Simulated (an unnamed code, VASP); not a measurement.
One calculation of C, two programs

INCAR

```
PREC     = Accurate       # precision mode
ENCUT    = 520            # plane-wave cutoff, eV
EDIFF    = 1E-6           # SCF threshold, eV
ISMEAR   = 0              # smearing method
SIGMA    = 0.03           # smearing width, eV
LREAL    = F              # projectors in reciprocal space
LASPH    = T              # aspherical terms in the spheres
NELM     = 100            # most SCF steps
ALGO     = Normal         # electronic algorithm
ISIF     = 2              # what is computed and relaxed
LWAVE    = F              # write WAVECAR
LCHARG   = T              # write CHGCAR
GGA      = PE             # functional
IVDW     = 12             # dispersion correction
LELF     = T              # ELF
LVHAR    = T            
NBANDS   = 16             # bands
```

KPOINTS

```
Automatic mesh
0
Gamma
  14 10 8
```

POSCAR

```
C
1.0
   -1.2327815062      2.1341012746      0.0000000000
   -1.2327815062      0.0000000000     -3.3978816559
   -3.6983445185     -2.1341012746      0.0000000000
C
4
Direct
    0.2420790764      0.0321375899      0.9086566347
    0.7580107234     -0.0321375899      0.4246467653
    0.2444909339      0.0220136591      0.5778796751
    0.7554192663     -0.0220136591      0.0888169249
```

Input for the unnamed code:

```yaml
crystal:
  lattice:
    - [-1.2327815062, 2.1341012746, 0.0]
    - [-1.2327815062, 0.0, -3.3978816559]
    - [-3.6983445185, -2.1341012746, 0.0]
  atoms:
    - { symbol: C, position: [0.2420790764, 0.0321375899, 0.9086566347] }
    - { symbol: C, position: [0.7580107234, -0.0321375899, 0.4246467653] }
    - { symbol: C, position: [0.2444909339, 0.0220136591, 0.5778796751] }
    - { symbol: C, position: [0.7554192663, -0.0220136591, 0.0888169249] }
basis:
  ecutwfc: 520.0
kpoints:
  mp_grid: { grid: [14, 10, 8] }
hamiltonian:
  xc: pbe
  pseudopotentials: { kind: paw, paw: { folder: soft_1 } }
  dispersion: d3bj
scf:
  occupations: { method: gaussian, width: 0.03 }
output:
  forces: true
  stress: true
  eigenvalues: true
```

Change from the starting cell: mode 4 frozen in at -0.017 Å and mode 6 at -0.092 Å (largest displacements).

Alike in both runs: task single point; functional PBE; dispersion D3(BJ); k mesh 14 × 10 × 8; occupations gaussian, width 0.03 eV; no spin polarisation.

|  | VASP | unnamed code |
| --- | --- | --- |
| version | VASP 6.6.1 | unnamed code |
| potentials or method | VASP PAW PBE potentials, release 64 (C) | scalar-relativistic, plane waves, PAW |
| plane-wave cutoff (eV) | 520 | 520 |
| valence electrons in the cell | 16 | 16 |

|  | VASP | unnamed code | unnamed code less VASP |
| --- | --- | --- | --- |
| gap on the k mesh at the Fermi level (eV) | 0.47 | 0.47 | 0.000 |
| least direct gap on the mesh (eV) | 0.56 | 0.56 | 0.000 |
| pressure (GPa) | -2.2 | -2.7 | -0.45 |
| traceless stress, the component that is largest in VASP (GPa) | -0.50 | 0.02 | +0.521 |
| rms of the force components (eV/Å) | 1.002 | 1.006 | +0.0048 |

Atom by atom the forces differ by 0.005 eV/Å (rms over components).

Time and hardware:

- unnamed code: 9.5 s of wall time on 4 threads of an Arm Neoverse V2, started by `dft run input.yaml --threads 4 --pin off --max-ram 8192MiB --backend cpu --events-out ev --progress --plain --runs-dir out`.

Each run was timed once on a host shared with other jobs, which can slow it. A run may also have computed things that aren't shown. The unnamed code was a development build.
